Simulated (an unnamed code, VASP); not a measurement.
# PtS2 in VASP and in the unnamed code

```xyz
3
Lattice="3.5562 0.0000 0.0000 -1.7781 3.0797 0.0000 0.0000 0.0000 22.0600" Properties=species:S:1:pos:R:3 pbc="T T T"
S     0.0000    2.0532    7.6010
S     1.7781    1.0266   10.0687
Pt    0.0000    0.0000    8.8387
```

Alike in both runs: task single point; functional PBE; dispersion D3(BJ); k mesh 12 × 12 × 1; occupations gaussian, width 0.04 eV; no spin polarisation.

```csv
,VASP,unnamed code
version,VASP 6.6.1,unnamed code
potentials or method,"VASP PAW PBE potentials, release 64 (S, Pt), cutoff 400 eV","scalar-relativistic, plane waves, PAW"
valence electrons in the cell,22,30
```

|  | VASP | unnamed code | unnamed code less VASP |
| --- | --- | --- | --- |
| gap on the k mesh at the Fermi level (eV) | 1.80 | 1.80 | -0.006 |
| least direct gap on the mesh (eV) | 1.95 | 1.94 | -0.007 |
| rms of the force components (eV/Å) | 0.035 | 0.029 | -0.0061 |

VASP's potentials hold 22 valence electrons a cell and the unnamed code's 30, so a difference there can come from the potentials and not from the codes.

Neither program's run includes spin-orbit coupling.

Time and hardware:

- unnamed code: 8.8 s of wall time on 2 threads of an Intel Xeon Platinum 8375C (Ice Lake), started by `dft run input.yaml --threads 2 --pin off --max-ram 5120MiB --backend cpu --events-out ev --progress --plain --runs-dir out`.

Each run was timed once on a host shared with other jobs, which can slow it. A time includes anything else that the run computed. The unnamed code was a development build. These times show the scale of the cost.
